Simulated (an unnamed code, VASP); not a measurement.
One calculation of InSb, two programs

File POSCAR:

```
InSb
1.0
    0.0000000000      3.2795130175      3.2795130175
    3.2795130175      0.0000000000      3.2795130175
    3.2795130175      3.2795130175      0.0000000000
In Sb
1 1
Direct
    0.0000000000      0.0000000000      0.0000000000
    0.2500000000      0.2500000000      0.2500000000
```

INCAR.step1

```
PREC     = Accurate       # precision mode
ENCUT    = 520            # plane-wave cutoff, eV
ISMEAR   = -1             # smearing method
SIGMA    = 0.02           # smearing width, eV
LREAL    = F              # projectors in reciprocal space
LASPH    = T              # aspherical terms in the spheres
NELM     = 100            # most SCF steps
NBANDS   = 16             # bands
GGA      = PE             # functional
ALGO     = Normal         # electronic algorithm
EDIFF    = 1E-4           # SCF threshold, eV
LWAVE    = T              # write WAVECAR
LCHARG   = F              # write CHGCAR
```

File INCAR.step2:

```
PREC     = Accurate       # precision mode
ENCUT    = 520            # plane-wave cutoff, eV
EDIFF    = 1E-6           # SCF threshold, eV
ISMEAR   = -1             # smearing method
SIGMA    = 0.02           # smearing width, eV
LREAL    = F              # projectors in reciprocal space
LASPH    = T              # aspherical terms in the spheres
NELM     = 100            # most SCF steps
ALGO     = Normal         # electronic algorithm
ISIF     = 2              # what is computed and relaxed
LWAVE    = F              # write WAVECAR
LCHARG   = T              # write CHGCAR
METAGGA  = R2SCAN         # meta-GGA
LMIXTAU  = T            
LELF     = T              # ELF
LVHAR    = T            
NBANDS   = 16             # bands
ISTART   = 1
```

The input KPOINTS:

```
regular mesh
0
Gamma
  6 6 6
```

Input for the unnamed code:

```yaml
crystal:
  lattice:
    - [0.0, 3.2795130175, 3.2795130175]
    - [3.2795130175, 0.0, 3.2795130175]
    - [3.2795130175, 3.2795130175, 0.0]
  atoms:
    - { symbol: In, position: [0.0, 0.0, 0.0] }
    - { symbol: Sb, position: [0.25, 0.25, 0.25] }
kpoints:
  mp_grid: { grid: [6, 6, 6] }
  band_path:
    path:
      - [0.0, 0.0, 0.0]
      - [-0.5, -0.5, 0.0]
      - [-0.375, -0.375, 0.25]
      - [-0.375, 0.0, 0.375]
      - [0.0, 0.0, 0.5]
      - [-0.5, -0.25, 0.25]
    npoints: 1
hamiltonian:
  xc: r2scan
scf:
  occupations: { method: fermi_dirac, width: 0.02 }
  n_extra_bands: 4
output:
  forces: true
  stress: true
  eigenvalues: true
  write_density: true
  write_potential: true
  elf: true
  volumetric_format: npy
```

Alike in both runs: task single point; functional r2SCAN; k mesh 6 × 6 × 6; occupations fermi-dirac, width 0.02 eV; no spin polarisation.

|  | VASP | unnamed code |
| --- | --- | --- |
| version | VASP 6.6.1 | unnamed code |
| potentials or method | VASP PAW PBE potentials, release 64 (In_d, Sb) | plane waves, PAW |
| plane-wave cutoff (eV) | 520 | 500 |
| valence electrons in the cell | 18 | 28 |

|  | VASP | unnamed code | unnamed code less VASP |
| --- | --- | --- | --- |
| pressure (GPa) | 0.0 | 0.0 | +0.02 |

VASP's potentials were made for PBE, not for r2SCAN. With one functional, cell and mesh, what is left measures potentials, basis and numerics. VASP's potentials hold 18 valence electrons a cell and the unnamed code's 28, so a difference there can come from the potentials and not from the codes.

Spin-orbit coupling is off throughout.

Time and hardware:

|  | unnamed code | VASP |
| --- | --- | --- |
| wall time | 2.8 s | not given |
| run on | 2 threads | 1 core |
| processor | AMD EPYC 7R13 (Zen 3) | AMD EPYC 7R13 (Zen 3) |
| launch command | `dft run input.yaml --threads 2 --pin off --max-ram 20275MiB --backend cpu --events-out ev --progress --plain --runs-dir out` | `mpirun -np 1 vasp_std > vasp.out` |

Each time is that of a single run on a host shared with other jobs, which can slow it. A time includes anything else that the run computed. The unnamed code was a development build.
